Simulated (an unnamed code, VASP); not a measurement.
## One calculation of Ti4H2O9, two programs

The input INCAR:

```
SYSTEM = Ti4H2O9
PREC = Accurate
ENCUT = 520
EDIFF = 1E-7
ISMEAR = 0
SIGMA = 0.05
LREAL = Auto
LASPH = .TRUE.
NELM = 80
ALGO = Normal
ISIF = 2
LWAVE = .FALSE.
LCHARG = .FALSE.
LDIPOL = .TRUE.
IDIPOL = 3
DIPOL = 0.5 0.5 0.462
GGA = PE
IVDW = 12
NBANDS = 125
```

The input KPOINTS:

```
Automatic mesh
0
G
  3 3 1
  0 0 0
```

File POSCAR:

```
Ti4H2O9
1.0
    5.9085268479      0.0000000000      0.0000000000
    0.0000000000      6.5169368653      0.0000000000
    0.0000000000      0.0000000000     25.2883098196
O Ti H
18 8 4
Direct
    0.0000000000      0.0000000000      0.3163517079
    0.5000000000      0.0000000000      0.3163517079
    0.2500000000      0.3043792190      0.3667642617
    0.7500000000      0.3043792190      0.3667642617
    0.2500000000      0.6956207810      0.3667642617
    0.7500000000      0.6956207810      0.3667642617
    0.0000000000      0.0000000000      0.4171768154
    0.5000000000      0.0000000000      0.4171768154
    0.0000000000      0.5000000000      0.4452044646
    0.5000000000      0.5000000000      0.4452044646
    0.2499532463      0.8102275633      0.4959650392
    0.7496512019      0.8081949168      0.4931122414
    0.2500501327      0.1928303457      0.5024196209
    0.7510947380      0.1925429601      0.5020868035
   -0.0001297013      0.5223264363      0.5459503921
    0.5009188630      0.5205666629      0.5458407831
   -0.0254700492     -0.0830927700      0.5807721987
    0.5332973912     -0.0791949547      0.5801017128
    0.0000000000      0.5000000000      0.3667642617
    0.5000000000      0.5000000000      0.3667642617
    0.2500000000      0.0000000000      0.3667642617
    0.7500000000      0.0000000000      0.3667642617
    0.0017325752     -0.0010880440      0.4903982321
    0.5019423089     -0.0022410916      0.4907514996
    0.2512775983      0.4976812519      0.5014149244
    0.7508736757      0.4979532034      0.5007222189
    0.8065751164     -0.0684528839      0.5871544478
    0.4316031244     -0.0177447502      0.6075895630
    0.9967056011      0.7649316763      0.5761534920
    0.5032224330      0.7704985276      0.5781916963
```

Input for the unnamed code:

```yaml
crystal:
  lattice:
    - [5.9085268479, 0.0, 0.0]
    - [0.0, 6.5169368653, 0.0]
    - [0.0, 0.0, 25.2883098196]
  atoms:
    - { symbol: O, position: [0.0, 0.0, 0.3163517079] }
    - { symbol: O, position: [0.5, 0.0, 0.3163517079] }
    - { symbol: Ti, position: [0.0, 0.5, 0.3667642617] }
    - { symbol: Ti, position: [0.5, 0.5, 0.3667642617] }
    - { symbol: Ti, position: [0.25, 0.0, 0.3667642617] }
    - { symbol: Ti, position: [0.75, 0.0, 0.3667642617] }
    - { symbol: O, position: [0.25, 0.304379219, 0.3667642617] }
    - { symbol: O, position: [0.75, 0.304379219, 0.3667642617] }
    - { symbol: O, position: [0.25, 0.695620781, 0.3667642617] }
    - { symbol: O, position: [0.75, 0.695620781, 0.3667642617] }
    - { symbol: O, position: [0.0, 0.0, 0.4171768154] }
    - { symbol: O, position: [0.5, 0.0, 0.4171768154] }
    - { symbol: O, position: [0.0, 0.5, 0.4452044646] }
    - { symbol: O, position: [0.5, 0.5, 0.4452044646] }
    - { symbol: Ti, position: [0.0017325752, -0.001088044, 0.4903982321] }
    - { symbol: Ti, position: [0.5019423089, -0.0022410916, 0.4907514996] }
    - { symbol: Ti, position: [0.2512775983, 0.4976812519, 0.5014149244] }
    - { symbol: Ti, position: [0.7508736757, 0.4979532034, 0.5007222189] }
    - { symbol: O, position: [0.2499532463, 0.8102275633, 0.4959650392] }
    - { symbol: O, position: [0.7496512019, 0.8081949168, 0.4931122414] }
    - { symbol: O, position: [0.2500501327, 0.1928303457, 0.5024196209] }
    - { symbol: O, position: [0.751094738, 0.1925429601, 0.5020868035] }
    - { symbol: O, position: [-0.0001297013, 0.5223264363, 0.5459503921] }
    - { symbol: O, position: [0.500918863, 0.5205666629, 0.5458407831] }
    - { symbol: O, position: [-0.0254700492, -0.08309277, 0.5807721987] }
    - { symbol: O, position: [0.5332973912, -0.0791949547, 0.5801017128] }
    - { symbol: H, position: [0.8065751164, -0.0684528839, 0.5871544478] }
    - { symbol: H, position: [0.4316031244, -0.0177447502, 0.607589563] }
    - { symbol: H, position: [0.9967056011, 0.7649316763, 0.576153492] }
    - { symbol: H, position: [0.503222433, 0.7704985276, 0.5781916963] }
basis:
  ecutwfc: 420
kpoints:
  mp_grid: { grid: [3, 3, 1] }
hamiltonian:
  xc: pbe
  dispersion: d3bj
scf:
  occupations: { method: gaussian, width: 0.05 }
output:
  forces: true
  eigenvalues: true
  write_density: true
  volumetric_format: npy
efield:
  axis: 3
  dipole_correction: true
  ramp_width: 0.04
```

Alike in both runs: task single point; functional PBE; dispersion D3(BJ); k mesh 3 × 3 × 1; occupations gaussian, width 0.05 eV; no spin polarisation.

```csv
,VASP,unnamed code
version,VASP 6.6.1,unnamed code
potentials or method,"VASP PAW PBE potentials, release 64 (O, Ti_sv, H)","scalar-relativistic, plane waves, PAW"
plane-wave cutoff (eV),520,420
valence electrons in the cell,208,208
```

|  | VASP | unnamed code | unnamed code less VASP |
| --- | --- | --- | --- |
| gap on the k mesh at the Fermi level (eV) | 1.58 | 1.59 | +0.010 |
| least direct gap on the mesh (eV) | 1.58 | 1.59 | +0.010 |
| rms of the force components (eV/Å) | 1.100 | 1.112 | +0.0119 |

How long it took:

|  | unnamed code | VASP |
| --- | --- | --- |
| wall time | 16 s | not given |
| run on | 8 threads | 1 core |
| processor | Arm Neoverse V2 | Intel Xeon Platinum 8259CL (Skylake/Cascade Lake) |
| launch command | `dft run input.yaml --threads 8 --pin off --max-ram 20480MiB --backend cpu --events-out ev --progress --plain --runs-dir out` | `mpirun -np 1 vasp_std > vasp.out` |

Each run was timed once on a shared host, so it is rough. A time includes anything else that the run computed. The unnamed code was a development build.
